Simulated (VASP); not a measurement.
# AlAs (Imm2) in VASP: single point with PBE

Aim: the single point of AlAs with PBE.

Program: VASP 6.6.1. These are calculated values, not measurements. Logs are shortened: lines on timing, memory, paths and dates and some standing lists are left out, and cuts for length are marked.

### Step 1. The cell of the first run

Symmetry: Imm2, No. 44, orthorhombic system. Conventional cell: a = 4.003 Å, b = 4.003 Å, c = 5.661 Å, α = 90.00°, β = 90.00°, γ = 90.00°. Within 3.2 Å of Al (site symmetry mm2) lie 4 As at 2.45 to 2.46 Å. As (site symmetry mm2) has 4 Al at 2.45 to 2.46 Å within 3.2 Å.

### Step 2. Single point, PBE

File INCAR:

```
SYSTEM = AlAs
PREC = Accurate
ENCUT = 500
EDIFF = 1E-6
ISMEAR = 0
SIGMA = 0.01
LREAL = .FALSE.
LASPH = .TRUE.
NELM = 120
ALGO = Normal
ISIF = 2
LWAVE = .FALSE.
LCHARG = .FALSE.
GGA = PE
NBANDS = 11
GGA_COMPAT = .FALSE.
```

File KPOINTS:

```
Automatic mesh
0
G
  6 6 6
  0 0 0
```

File POSCAR:

```
AlAs
1.0
    0.0000000000      2.8304000000      2.8304000000
    2.8304000000      0.0000000000      2.8304000000
    2.8304000000      2.8304000000      0.0000000000
Al As
1 1
Direct
    0.0017665348     -0.0017665348      0.0017665348
    0.2500000000      0.2500000000      0.2500000000
```

Potentials or basis: VASP PAW PBE potentials, release 64 (Al, As).

The run is started by

```console
> cat potpaw_PBE.64/Al/POTCAR potpaw_PBE.64/As/POTCAR > POTCAR
> mpirun -np 1 vasp_std > vasp.out
```

OUTCAR:

```text
SYSTEM = AlAs
   PREC = Accurate
   ENCUT = 500
   EDIFF = 1E-6
   ISMEAR = 0
   LREAL = .FALSE.
   LASPH = .TRUE.
   NELM = 120
   ISIF = 2
   GGA = PE

 ion  position               nearest neighbor table
   1  0.002  0.998  0.002-   2 2.45   2 2.45   2 2.46   2 2.46
   2  0.250  0.250  0.250-   1 2.45   1 2.45   1 2.46   1 2.46

  LATTYP: Found a face centered cubic cell.
 ALAT       =     5.6608000000

  Lattice vectors:

 A1 = (   0.0000000000,   2.8304000000,   2.8304000000)
 A2 = (   2.8304000000,   0.0000000000,   2.8304000000)
 A3 = (   2.8304000000,   2.8304000000,   0.0000000000)

Analysis of symmetry for initial positions (statically):
=====================================================================
 Subroutine PRICEL returns:
 Original cell was already a primitive cell.

 Routine SETGRP: Setting up the symmetry group for a
 face centered cubic supercell.

 Subroutine GETGRP returns: Found  4 space group operations
 (whereof  4 operations were pure point group operations)
 out of a pool of 48 trial point group operations.

The static configuration has the point symmetry C_2v.

Analysis of symmetry for dynamics (positions and initial velocities):
=====================================================================
 Subroutine PRICEL returns:
 Original cell was already a primitive cell.

 Routine SETGRP: Setting up the symmetry group for a
 face centered cubic supercell.

 Subroutine GETGRP returns: Found  4 space group operations
 (whereof  4 operations were pure point group operations)
 out of a pool of 48 trial point group operations.

The dynamic configuration has the point symmetry C_2v.

 Subroutine INISYM returns: Found  4 space group operations
 (whereof  4 operations are pure point group operations),
 and found     1 'primitive' translations

----------------------------------------------------------------------------------------

                                     Primitive cell

  volume of cell :      45.3496

  direct lattice vectors                    reciprocal lattice vectors
     0.000000000  2.830400000  2.830400000    -0.176653477  0.176653477  0.176653477
     2.830400000  0.000000000  2.830400000     0.176653477 -0.176653477  0.176653477
     2.830400000  2.830400000  0.000000000     0.176653477  0.176653477 -0.176653477

  length of vectors
     4.002790067  4.002790067  4.002790067     0.305972797  0.305972797  0.305972797

  position of ions in fractional coordinates (direct lattice)
     0.001766535  0.998233465  0.001766535
     0.250000000  0.250000000  0.250000000

  ion indices of the primitive-cell ions
   primitive index   ion index
                 1           1
                 2           2

----------------------------------------------------------------------------------------

 KPOINTS: Automatic mesh

Automatic generation of k-mesh.
 Grid dimensions read from file:
 generate k-points for:    6    6    6

 Generating k-lattice:

  Cartesian coordinates                     Fractional coordinates (reciprocal lattice)
    -0.029442246  0.029442246  0.029442246     0.166666667  0.000000000  0.000000000
     0.029442246 -0.029442246  0.029442246     0.000000000  0.166666667  0.000000000
     0.029442246  0.029442246 -0.029442246     0.000000000  0.000000000  0.166666667

  Length of vectors
     0.050995466  0.050995466  0.050995466

  Shift w.r.t. Gamma in fractional coordinates (k-lattice)
     0.000000000  0.000000000  0.000000000

 Subroutine IBZKPT returns following result:
 ===========================================

 Found     46 irreducible k-points:

 Following reciprocal coordinates:
            Coordinates               Weight
  0.000000  0.000000  0.000000      1.000000
  0.166667  0.000000  0.000000      4.000000
  0.000000  0.166667  0.000000      4.000000
  0.333333  0.000000  0.000000      4.000000
  0.000000  0.333333  0.000000      4.000000
  0.500000  0.000000  0.000000      2.000000
[... 16 lines left out ...]
  0.166667  0.000000 -0.166667      2.000000
 -0.166667 -0.333333 -0.166667      2.000000
 [... further k-points ...]
   k-points           NKPTS =     46   k-points in BZ     NKDIM =     46   number of bands    NBANDS=     11
   number of dos      NEDOS =    301   number of ions     NIONS =      2
   total plane-waves  NPLWV =  27000
   dimension x,y,z NGX =    30 NGY =   30 NGZ =   30
   dimension x,y,z NGXF=    60 NGYF=   60 NGZF=   60
   ions per type =               1   1
   NGX,Y,Z   is equivalent  to a cutoff of  12.46, 12.46, 12.46 a.u.
   NGXF,Y,Z  is equivalent  to a cutoff of  24.92, 24.92, 24.92 a.u.
 SYSTEM =  AlAs
   PREC   = accura    normal or accurate (medium, high low for compatibility)
   ISTART =      0    job   : 0-new  1-cont  2-samecut
   ICHARG =      2    charge: 1-file 2-atom 10-const
   ISPIN  =      1    spin polarized calculation?
   LNONCOLLINEAR =      F non collinear calculations
   LSORBIT =      F    spin-orbit coupling
   LASPH  =      T    aspherical Exc in radial PAW
   ENCUT  =  500.0 eV  36.75 Ry    6.06 a.u.   7.30  7.30  7.30*2*pi/ulx,y,z
   NELM   =    120;   NELMIN=  2; NELMDL= -5     # of ELM steps
   EDIFF  = 0.1E-05   stopping-criterion for ELM
   LREAL  =      F    real-space projection
   EDIFFG = 0.1E-04   stopping-criterion for IOM
   NSW    =      0    number of steps for IOM
   IBRION =     -1    ionic relax: 0-MD 1-quasi-New 2-CG
   NFREE  =      0    steps in history (QN), initial steepest desc. (CG)
   ISIF   =      2    stress and relaxation
   ISYM   =      2    0-nonsym 1-usesym 2-fastsym
   POTIM  = 0.5000    time-step for ionic-motion
   TEBEG  =    0.0;   TEEND  =   0.0 temperature during run
   PSTRESS=    0.0 pullay stress
   NELECT =       8.0000    total number of electrons
   NUPDOWN=      -1.0000    fix difference up-down
   EMIN   =  10.00;   EMAX   =-10.00  energy-range for DOS
   EFERMI =   0.00;   METHOD = LEGACY
   ISMEAR =     0;   SIGMA  =   0.01  broadening in eV -4-tet -1-fermi 0-gaus
   EFERMI_NEDOS =   21; number of points for ismear=-14 and -15
   IALGO  =     38    algorithm
   IMIX   =      4    mixing-type and parameters
     AMIX     =   0.40;   BMIX     =  1.00
     AMIX_MAG =   1.60;   BMIX_MAG =  1.00
  volume/ion in A,a.u.               =      22.67       153.02
  Fermi-wavevector in a.u.,A,eV,Ry     =   0.918150  1.735052 11.469706  0.843000
  Thomas-Fermi vector in A             =   2.043199
   LORBIT       =      0    0 simple, 1 ext, 2 COOP (PROOUT), +10 PAW based schemes
   GGA     = PE    functional components
   LHFCALC =     F    Hartree Fock is set to
   AEXX    =    0.0000 exact exchange contribution
   IVDW    =     0    specifies the selected vdW correction
   LEPSILON=     F    determine dielectric tensor
   LRPA    =     F    only Hartree local field effects (RPA)
 non-spin polarized calculation
 Gauss-broadening in eV      SIGMA  =   0.01
  energy-cutoff  :      500.00
  volume of cell :       45.35
 maximum number of plane-waves:      1167
 NGX is ok and might be reduce to    30
   NGX = 15   NGY = 15   NGZ = 15

 number of electron       8.0000000 magnetization

 Free energy of the ion-electron system (eV)
  ---------------------------------------------------
  ext. energy  EPLUGINS =         0.00000000
  ---------------------------------------------------
  free energy    TOTEN  =        -9.36242055 eV

  energy without entropy =       -9.36242055  energy(sigma->0) =       -9.36242055

 E-fermi :   4.0029     XC(G=0):  -9.0390

 val. band max:        3.9223151910   @ k =   0.0000   0.0000   0.0000
 cond. band min:       5.3255619637   @ k =   0.5000   0.0000   0.5000
 fundamental gap:      1.4032467727
 Fermi energy:         4.0029229928

 k-point     1 :       0.0000    0.0000    0.0000
  band No.  band energies     occupation
      1      -7.9703      2.00000
      2       3.8667      2.00000
      3       3.8948      2.00000
      4       3.9223      2.00000
      5       5.9548      0.00000
      6       8.1653      0.00000
      7       8.1780      0.00000
      8       8.1913      0.00000
      9      12.7630      0.00000
     10      12.9026      0.00000
     11      12.9030      0.00000

 k-point     2 :       0.1667    0.0000    0.0000
  band No.  band energies     occupation
      1      -7.7022      2.00000
      2       1.8117      2.00000
      3       3.6055      2.00000
      4       3.6420      2.00000
      5       6.7153      0.00000
      6       8.5999      0.00000
      7       8.6278      0.00000
      8       9.0928      0.00000
      9      12.1262      0.00000
     10      12.1316      0.00000
     11      13.6336      0.00000

 k-point     3 :       0.0000    0.1667    0.0000
  band No.  band energies     occupation
      1      -7.7014      2.00000
      2       1.7846      2.00000
      3       3.6207      2.00000
      4       3.6566      2.00000
      5       6.7266      0.00000
      6       8.6021      0.00000
      7       8.6292      0.00000
      8       9.0868      0.00000
      9      12.1128      0.00000
     10      12.1177      0.00000
     11      13.6349      0.00000

 k-point     4 :       0.3333    0.0000    0.0000
  band No.  band energies     occupation
      1      -7.0241      2.00000
      2      -0.5859      2.00000
      3       3.2069      2.00000
      4       3.2431      2.00000
      5       6.2553      0.00000
      6       8.7245      0.00000
      7       8.7680      0.00000
      8      11.3984      0.00000
      9      12.9360      0.00000
     10      12.9552      0.00000
     11      13.2615      0.00000
[... 239 lines left out ...]
 k-point    22 :      -0.1667    0.1667    0.0000
  band No.  band energies     occupation
      1      -7.2880      2.00000
      2       0.5865      2.00000
      3       2.2108      2.00000
      4       3.5540      2.00000
      5       7.5702      0.00000
      6       8.6490      0.00000
      7       8.8794      0.00000
      8       9.8009      0.00000
      9      11.1512      0.00000
     10      13.4569      0.00000
     11      15.2978      0.00000

 k-point    23 :       0.1667    0.0000   -0.1667
  band No.  band energies     occupation
      1      -7.2897      2.00000
      2       0.6095      2.00000
      3       2.2093      2.00000
      4       3.5274      2.00000
      5       7.5618      0.00000
      6       8.6402      0.00000
      7       8.8991      0.00000
      8       9.7898      0.00000
      9      11.1513      0.00000
     10      13.4777      0.00000
     11      15.3079      0.00000

 k-point    24 :      -0.1667   -0.3333   -0.1667
  band No.  band energies     occupation
      1      -7.2863      2.00000
      2       0.5635      2.00000
      3       2.2130      2.00000
      4       3.5797      2.00000
      5       7.5786      0.00000
      6       8.6587      0.00000
      7       8.8594      0.00000
      8       9.8119      0.00000
      9      11.1507      0.00000
     10      13.4360      0.00000
     11      15.2874      0.00000

 [... further k-points ...]
[... 5 lines left out ...]
  --------------------------------------------------------------------------------------
  -------------------------------------------------------------------------------------
  Total        0.7909139      0.7896507      0.7909139      0.0000000      0.0000000      0.0840926
  in kB       27.9425685     27.8979425     27.9425685      0.0000000      0.0000000      2.9709467
  external PRESSURE =      27.9276932 kB  Pullay stress =       0.0000000 kB

 VOLUME and BASIS-vectors are now :
 -----------------------------------------------------------------------------
  energy-cutoff  :      500.00
  volume of cell :       45.35
      direct lattice vectors                 reciprocal lattice vectors
     0.000000000  2.830400000  2.830400000    -0.176653477  0.176653477  0.176653477
     2.830400000  0.000000000  2.830400000     0.176653477 -0.176653477  0.176653477
     2.830400000  2.830400000  0.000000000     0.176653477  0.176653477 -0.176653477

 POSITION                                       TOTAL-FORCE (eV/Angst)
 -----------------------------------------------------------------------------------
      2.83040      0.01000      2.83040         0.000000     -0.095255      0.000000
      1.41520      1.41520      1.41520        -0.000000      0.095255     -0.000000
 -----------------------------------------------------------------------------------
    total drift:                               -0.000000     -0.000000     -0.000000

  FREE ENERGIE OF THE ION-ELECTRON SYSTEM (eV)
  ---------------------------------------------------
  free  energy   TOTEN  =        -9.3624205450 eV

  energy  without entropy=       -9.3624205450  energy(sigma->0) =       -9.36242055
```

It took 14 s on 1 thread of Intel Xeon Platinum 8488C (Sapphire Rapids), shared host; peak memory 0.18 GiB.

Results:

| Item | Value |
| --- | --- |
| Free energy | -9.3624 eV |
| Pressure | 2.8 GPa |
| Largest force | 0.095 eV/Å |
| Band gap on the k mesh | 1.40 eV (least direct gap 2.03 eV) |

Forces in eV/Å, atoms in the order of the input:
```
Al   0.000 -0.095  0.000
As   0.000  0.095  0.000
```

A k mesh can miss the band edges. A hybrid or GW would open this gap; PBE tends to underestimate it.
